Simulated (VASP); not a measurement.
# ZnO (P6_3mc) in VASP: further runs

ZnO is run at these levels: PBE; tasks: single point.

Program: VASP 6.6.1. These are calculated values, not measurements. Logs are shortened: lines on timing, memory, paths and dates and some standing lists are left out, and cuts for length are marked.

**1. The cell of the first run**

The structure is hexagonal, space group P6_3mc (No. 186). The conventional cell has a = 3.247 Å, b = 3.247 Å, c = 5.240 Å, α = 90.00°, β = 90.00°, γ = 120.00°. Within 2.6 Å of Zn (site symmetry 3m) lie 4 O at 1.98 to 1.99 Å. O (site symmetry 3m) has 4 Zn at 1.98 to 1.99 Å within 2.6 Å.

**2. Single point, PBE (11.96 Å³/atom)**

INCAR

```
SYSTEM = ZnO
PREC     = Accurate       ! precision mode
ENCUT    = 1340           ! plane-wave cutoff, eV
EDIFF    = 1E-6           ! SCF threshold, eV
ISMEAR   = 0              ! smearing method
SIGMA    = 0.02           ! smearing width, eV
LREAL    = .False.        ! projectors in reciprocal space
LASPH    = .True.         ! aspherical terms in the spheres
NELM     = 120            ! most SCF steps
ALGO     = Normal         ! electronic algorithm
ISIF     = 2              ! what is computed and relaxed
LWAVE    = .False.        ! write WAVECAR
LCHARG   = .False.        ! write CHGCAR
GGA      = PE             ! functional
NBANDS   = 26             ! bands
GGA_COMPAT= .False.
```

KPOINTS

```
Automatic mesh
0
Gamma
  9 9 6
  0 0 0
```

POSCAR

```
ZnO
1.0
    3.2465153248      0.0000000000      0.0000000000
   -1.6232576624      2.8115647450      0.0000000000
    0.0000000000      0.0000000000      5.2396836805
Zn O
2 2
Direct
    0.3333333333      0.6666666667      0.8104565264
    0.6666666667      0.3333333333      0.3104565264
    0.6666666667      0.3333333333      0.6895524379
    0.3333333333      0.6666666667      0.1895524379
```

Potentials or basis: VASP PAW PBE potentials, release 64 (Zn, O_h).

The run is started by

```bash
cat potpaw_PBE.64/Zn/POTCAR potpaw_PBE.64/O_h/POTCAR > POTCAR
mpirun -np 1 vasp_std > vasp.out
```

OUTCAR:

```text
SYSTEM = ZnO
   PREC = Accurate
   ENCUT = 1340
   EDIFF = 1E-6
   ISMEAR = 0
   LREAL = .False.
   LASPH = .True.
   NELM = 120
   ISIF = 2
   GGA = PE

 ion  position               nearest neighbor table
   1  0.333  0.667  0.810-   3 1.98   3 1.98   3 1.98   4 1.99
   2  0.667  0.333  0.310-   4 1.98   4 1.98   4 1.98   3 1.99
   3  0.667  0.333  0.690-   1 1.98   1 1.98   1 1.98   2 1.99
   4  0.333  0.667  0.190-   2 1.98   2 1.98   2 1.98   1 1.99

  LATTYP: Found a hexagonal cell.
 ALAT       =     3.2465153248
 C/A-ratio  =     1.6139408431

  Lattice vectors:

 A1 = (   3.2465153248,   0.0000000000,   0.0000000000)
 A2 = (  -1.6232576624,   2.8115647450,   0.0000000000)
 A3 = (   0.0000000000,   0.0000000000,   5.2396836805)

Analysis of symmetry for initial positions (statically):
=====================================================================
 Subroutine PRICEL returns:
 Original cell was already a primitive cell.

 Routine SETGRP: Setting up the symmetry group for a
 hexagonal supercell.

 Subroutine GETGRP returns: Found 12 space group operations
 (whereof  6 operations were pure point group operations)
 out of a pool of 24 trial point group operations.

The static configuration has the point symmetry C_3v.
 The point group associated with its full space group is C_6v.

Analysis of symmetry for dynamics (positions and initial velocities):
=====================================================================
 Subroutine PRICEL returns:
 Original cell was already a primitive cell.

 Routine SETGRP: Setting up the symmetry group for a
 hexagonal supercell.

 Subroutine GETGRP returns: Found 12 space group operations
 (whereof  6 operations were pure point group operations)
 out of a pool of 24 trial point group operations.

The dynamic configuration has the point symmetry C_3v.
 The point group associated with its full space group is C_6v.

 Subroutine INISYM returns: Found 12 space group operations
 (whereof  6 operations are pure point group operations),
 and found     1 'primitive' translations

----------------------------------------------------------------------------------------

                                     Primitive cell

  volume of cell :      47.8267

  direct lattice vectors                    reciprocal lattice vectors
     3.246515325  0.000000000  0.000000000     0.308022572  0.177836915  0.000000000
    -1.623257662  2.811564745  0.000000000     0.000000000  0.355673830  0.000000000
     0.000000000  0.000000000  5.239683680     0.000000000  0.000000000  0.190851216

  length of vectors
     3.246515325  3.246515325  5.239683680     0.355673830  0.355673830  0.190851216

  position of ions in fractional coordinates (direct lattice)
     0.333333333  0.666666667  0.810456526
     0.666666667  0.333333333  0.310456526
     0.666666667  0.333333333  0.689552438
     0.333333333  0.666666667  0.189552438

  ion indices of the primitive-cell ions
   primitive index   ion index
                 1           1
                 2           2
                 3           3
                 4           4

----------------------------------------------------------------------------------------

 KPOINTS: Automatic mesh

Automatic generation of k-mesh.
 Grid dimensions read from file:
 generate k-points for:    9    9    6

 Generating k-lattice:

  Cartesian coordinates                     Fractional coordinates (reciprocal lattice)
     0.034224730  0.019759657  0.000000000     0.111111111 -0.000000000  0.000000000
     0.000000000  0.039519314  0.000000000     0.000000000  0.111111111  0.000000000
     0.000000000  0.000000000  0.031808536     0.000000000  0.000000000  0.166666667

  Length of vectors
     0.039519314  0.039519314  0.031808536

  Shift w.r.t. Gamma in fractional coordinates (k-lattice)
     0.000000000  0.000000000  0.000000000

 Subroutine IBZKPT returns following result:
 ===========================================

 Found     48 irreducible k-points:

 Following reciprocal coordinates:
            Coordinates               Weight
  0.000000  0.000000  0.000000      1.000000
  0.111111  0.000000  0.000000      6.000000
  0.222222  0.000000  0.000000      6.000000
  0.333333  0.000000  0.000000      6.000000
  0.444444  0.000000  0.000000      6.000000
  0.111111  0.111111  0.000000      6.000000
[... 16 lines left out ...]
  0.333333  0.222222  0.166667     24.000000
  0.333333  0.333333  0.166667      4.000000
 [... further k-points ...]
   k-points           NKPTS =     48   k-points in BZ     NKDIM =     48   number of bands    NBANDS=     26
   number of dos      NEDOS =    301   number of ions     NIONS =      4
   total plane-waves  NPLWV = 102400
   dimension x,y,z NGX =    40 NGY =   40 NGZ =   64
   dimension x,y,z NGXF=    80 NGYF=   80 NGZF=  128
   ions per type =               2   2
   NGX,Y,Z   is equivalent  to a cutoff of  20.48, 20.48, 20.31 a.u.
   NGXF,Y,Z  is equivalent  to a cutoff of  40.97, 40.97, 40.61 a.u.
 SYSTEM =  ZnO
   PREC   = accura    normal or accurate (medium, high low for compatibility)
   ISTART =      0    job   : 0-new  1-cont  2-samecut
   ICHARG =      2    charge: 1-file 2-atom 10-const
   ISPIN  =      1    spin polarized calculation?
   LNONCOLLINEAR =      F non collinear calculations
   LSORBIT =      F    spin-orbit coupling
   LASPH  =      T    aspherical Exc in radial PAW
   ENCUT  = 1340.0 eV  98.49 Ry    9.92 a.u.   9.69  9.69 15.64*2*pi/ulx,y,z
   NELM   =    120;   NELMIN=  2; NELMDL= -5     # of ELM steps
   EDIFF  = 0.1E-05   stopping-criterion for ELM
   LREAL  =      F    real-space projection
   EDIFFG = 0.1E-04   stopping-criterion for IOM
   NSW    =      0    number of steps for IOM
   IBRION =     -1    ionic relax: 0-MD 1-quasi-New 2-CG
   NFREE  =      0    steps in history (QN), initial steepest desc. (CG)
   ISIF   =      2    stress and relaxation
   ISYM   =      2    0-nonsym 1-usesym 2-fastsym
   POTIM  = 0.5000    time-step for ionic-motion
   TEBEG  =    0.0;   TEEND  =   0.0 temperature during run
   PSTRESS=    0.0 pullay stress
   NELECT =      36.0000    total number of electrons
   NUPDOWN=      -1.0000    fix difference up-down
   EMIN   =  10.00;   EMAX   =-10.00  energy-range for DOS
   EFERMI =   0.00;   METHOD = LEGACY
   ISMEAR =     0;   SIGMA  =   0.02  broadening in eV -4-tet -1-fermi 0-gaus
   EFERMI_NEDOS =   21; number of points for ismear=-14 and -15
   IALGO  =     38    algorithm
   IMIX   =      4    mixing-type and parameters
     AMIX     =   0.40;   BMIX     =  1.00
     AMIX_MAG =   1.60;   BMIX_MAG =  1.00
  volume/ion in A,a.u.               =      11.96        80.69
  Fermi-wavevector in a.u.,A,eV,Ry     =   1.489197  2.814174 30.173741  2.217707
  Thomas-Fermi vector in A             =   2.602136
   LORBIT       =      0    0 simple, 1 ext, 2 COOP (PROOUT), +10 PAW based schemes
   GGA     = PE    functional components
   LHFCALC =     F    Hartree Fock is set to
   AEXX    =    0.0000 exact exchange contribution
   IVDW    =     0    specifies the selected vdW correction
   LEPSILON=     F    determine dielectric tensor
   LRPA    =     F    only Hartree local field effects (RPA)
 non-spin polarized calculation
 Gauss-broadening in eV      SIGMA  =   0.02
  energy-cutoff  :     1340.00
  volume of cell :       47.83
 maximum number of plane-waves:      5360
 NGX is ok and might be reduce to    40

 number of electron      35.9999999 magnetization

 Free energy of the ion-electron system (eV)
  ---------------------------------------------------
  ext. energy  EPLUGINS =         0.00000000
  ---------------------------------------------------
  free energy    TOTEN  =       -17.84658772 eV

  energy without entropy =      -17.84658772  energy(sigma->0) =      -17.84658772

 E-fermi :   1.6656     XC(G=0): -10.8893

 val. band max:        1.4840568578   @ k =   0.0000   0.0000   0.0000
 cond. band min:       2.2591344249   @ k =   0.0000   0.0000   0.0000
 fundamental gap:      0.7750775671
 Fermi energy:         1.6656476902

 k-point     1 :       0.0000    0.0000    0.0000
  band No.  band energies     occupation
      1     -16.5708      2.00000
      2     -15.8588      2.00000
      3      -4.1918      2.00000
      4      -4.1918      2.00000
      5      -4.1484      2.00000
      6      -4.1273      2.00000
[... 18 lines left out ...]
     25      15.6254      0.00000
     26      15.6254      0.00000

 k-point     2 :       0.1111    0.0000    0.0000
  band No.  band energies     occupation
      1     -16.5039      2.00000
      2     -15.8289      2.00000
      3      -4.2684      2.00000
      4      -4.1532      2.00000
      5      -4.1085      2.00000
      6      -4.0445      2.00000
[... 18 lines left out ...]
     25      15.5990      0.00000
     26      15.7642      0.00000

 k-point     3 :       0.2222    0.0000    0.0000
  band No.  band energies     occupation
      1     -16.3253      2.00000
      2     -15.7575      2.00000
      3      -4.4155      2.00000
      4      -4.0963      2.00000
      5      -4.0626      2.00000
      6      -3.9572      2.00000
[... 18 lines left out ...]
     25      14.9610      0.00000
     26      15.7269      0.00000

 k-point     4 :       0.3333    0.0000    0.0000
  band No.  band energies     occupation
      1     -16.0987      2.00000
      2     -15.6908      2.00000
      3      -4.4947      2.00000
      4      -4.1430      2.00000
      5      -3.9804      2.00000
      6      -3.7821      2.00000
[... 18 lines left out ...]
     25      14.8762      0.00000
     26      15.5582      0.00000

 k-point     5 :       0.4444    0.0000    0.0000
  band No.  band energies     occupation
      1     -15.9208      2.00000
      2     -15.6717      2.00000
      3      -4.4434      2.00000
      4      -4.2045      2.00000
      5      -3.9421      2.00000
      6      -3.5970      2.00000
[... 18 lines left out ...]
     25      14.6940      0.00000
     26      15.6788      0.00000

 k-point     6 :       0.1111    0.1111    0.0000
  band No.  band energies     occupation
      1     -16.3810      2.00000
      2     -15.7783      2.00000
      3      -4.3451      2.00000
      4      -4.1543      2.00000
      5      -4.0498      2.00000
      6      -4.0090      2.00000
[... 427 lines left out ...]
 k-point    21 :       0.4444    0.1111    0.1667
  band No.  band energies     occupation
      1     -15.8521      2.00000
      2     -15.6849      2.00000
      3      -4.4054      2.00000
      4      -4.2127      2.00000
      5      -3.9399      2.00000
      6      -3.6352      2.00000
[... 18 lines left out ...]
     25      14.3124      0.00000
     26      15.3810      0.00000

 k-point    22 :       0.2222    0.2222    0.1667
  band No.  band energies     occupation
      1     -15.9664      2.00000
      2     -15.6909      2.00000
      3      -4.3224      2.00000
      4      -4.2484      2.00000
      5      -3.8972      2.00000
      6      -3.8449      2.00000
[... 18 lines left out ...]
     25      13.3827      0.00000
     26      16.6164      0.00000

 k-point    23 :       0.3333    0.2222    0.1667
  band No.  band energies     occupation
      1     -15.8207      2.00000
      2     -15.6850      2.00000
      3      -4.2708      2.00000
      4      -4.0693      2.00000
      5      -3.9088      2.00000
      6      -3.7237      2.00000
[... 18 lines left out ...]
     25      14.1643      0.00000
     26      15.6497      0.00000

 k-point    24 :       0.3333    0.3333    0.1667
  band No.  band energies     occupation
      1     -15.7270      2.00000
      2     -15.7270      2.00000
      3      -4.2086      2.00000
      4      -3.9355      2.00000
      5      -3.9355      2.00000
      6      -3.5956      2.00000
[... 18 lines left out ...]
     25      14.8830      0.00000
     26      15.8177      0.00000

 [... further k-points ...]

------------------------ aborting loop because EDIFF is reached ----------------------------------------

  FORCE on cell =-STRESS in cart. coord.  units (eV):
  Direction    XX          YY          ZZ          XY          YZ          ZX
  --------------------------------------------------------------------------------------
  -------------------------------------------------------------------------------------
  Total        1.5186073      1.5186073      1.5077941      0.0000000      0.0000000      0.0000000
  in kB       50.8727777     50.8727777     50.5105384      0.0000000      0.0000000      0.0000000
  external PRESSURE =      50.7520313 kB  Pullay stress =       0.0000000 kB

 VOLUME and BASIS-vectors are now :
 -----------------------------------------------------------------------------
  energy-cutoff  :     1340.00
  volume of cell :       47.83
      direct lattice vectors                 reciprocal lattice vectors
     3.246515325  0.000000000  0.000000000     0.308022572  0.177836915  0.000000000
    -1.623257662  2.811564745  0.000000000     0.000000000  0.355673830  0.000000000
     0.000000000  0.000000000  5.239683680     0.000000000  0.000000000  0.190851216

 POSITION                                       TOTAL-FORCE (eV/Angst)
 -----------------------------------------------------------------------------------
     -0.00000      1.87438      4.24654         0.000000     -0.000000      0.002501
      1.62326      0.93719      1.62669        -0.000000     -0.000000      0.002501
      1.62326      0.93719      3.61304        -0.000000      0.000000     -0.002501
     -0.00000      1.87438      0.99319         0.000000     -0.000000     -0.002501
 -----------------------------------------------------------------------------------
    total drift:                               -0.000000      0.000000     -0.000155

  FREE ENERGIE OF THE ION-ELECTRON SYSTEM (eV)
  ---------------------------------------------------
  free  energy   TOTEN  =       -17.8465877167 eV

  energy  without entropy=      -17.8465877167  energy(sigma->0) =      -17.84658772
```

It took 3 min on 1 thread of Intel Xeon Platinum 8488C (Sapphire Rapids), shared host; peak memory 0.44 GiB.

Results:

```yaml
Free_energy: -17.8466 eV
Pressure: 5.1 GPa
Band_gap_on_the_k_mesh: 0.78 eV
```

Forces in eV/Å, atoms in the order of the input:
```
Zn   0.000  0.000  0.003
Zn   0.000  0.000  0.003
O    0.000  0.000 -0.003
O    0.000  0.000 -0.003
```

Caveat: the cell stands under pressure; semilocal functionals underestimate gaps, and a narrow one can read as zero.

**3. Single point, PBE (11.59 Å³/atom)**

This run uses another cell than the first one, of 11.59 Å³/atom.

INCAR

```
SYSTEM = ZnO
ALGO = Normal
EDIFF = 1E-6
ENCUT = 1340
GGA = PE
GGA_COMPAT = .FALSE.
ISIF = 2
ISMEAR = 0
LASPH = .TRUE.
LCHARG = .FALSE.
LREAL = .FALSE.
LWAVE = .FALSE.
NBANDS = 26
NELM = 120
PREC = Accurate
SIGMA = 0.02
```

KPOINTS

```
k-points
0
G
  9 9 6
  0 0 0
```

POSCAR

```
ZnO
1.0
    3.2126949973      0.0000000000      0.0000000000
   -1.6063474987      2.7822754823      0.0000000000
    0.0000000000      0.0000000000      5.1850996727
Zn O
2 2
Direct
    0.3333333333      0.6666666667      0.8104565264
    0.6666666667      0.3333333333      0.3104565264
    0.6666666667      0.3333333333      0.6895524379
    0.3333333333      0.6666666667      0.1895524379
```

Potentials or basis: VASP PAW PBE potentials, release 64 (Zn, O_h).

The run is started by

```bash
cat potpaw_PBE.64/Zn/POTCAR potpaw_PBE.64/O_h/POTCAR > POTCAR
mpirun -np 1 vasp_std > vasp.out
```

It took 3.1 min on 1 thread of Intel Xeon Platinum 8259CL at 2.50GHz (Skylake/Cascade Lake), shared host; peak memory 0.43 GiB.

It converged, with:

```
Free energy            : -17.7747 eV
Pressure               : 10.1 GPa
Largest force          : 0.004 eV/Å
Band gap on the k mesh : 0.82 eV
```

Forces in eV/Å, atoms in the order of the input:
```
Zn   0.000  0.000  0.004
Zn   0.000  0.000  0.004
O    0.000  0.000 -0.004
O    0.000  0.000 -0.004
```

Stress tensor (GPa, compression positive):
```
10.18  0.00  0.00
 0.00 10.18  0.00
 0.00  0.00 10.09
```

Levels at points of the mesh, in eV from the valence-band top:
```tsv
k point	band 15	band 16	band 17	band 18	band 19	band 20	band 21	band 22
(0.00, 0.00, 0.00)	-0.82	-0.10	0.00	0.00	0.82	5.33	8.28	13.05
(0.00, 0.00, 0.50)	-0.41	-0.41	-0.41	-0.41	3.51	3.51	10.17	10.17
```

Caveat: the cell stands under pressure.
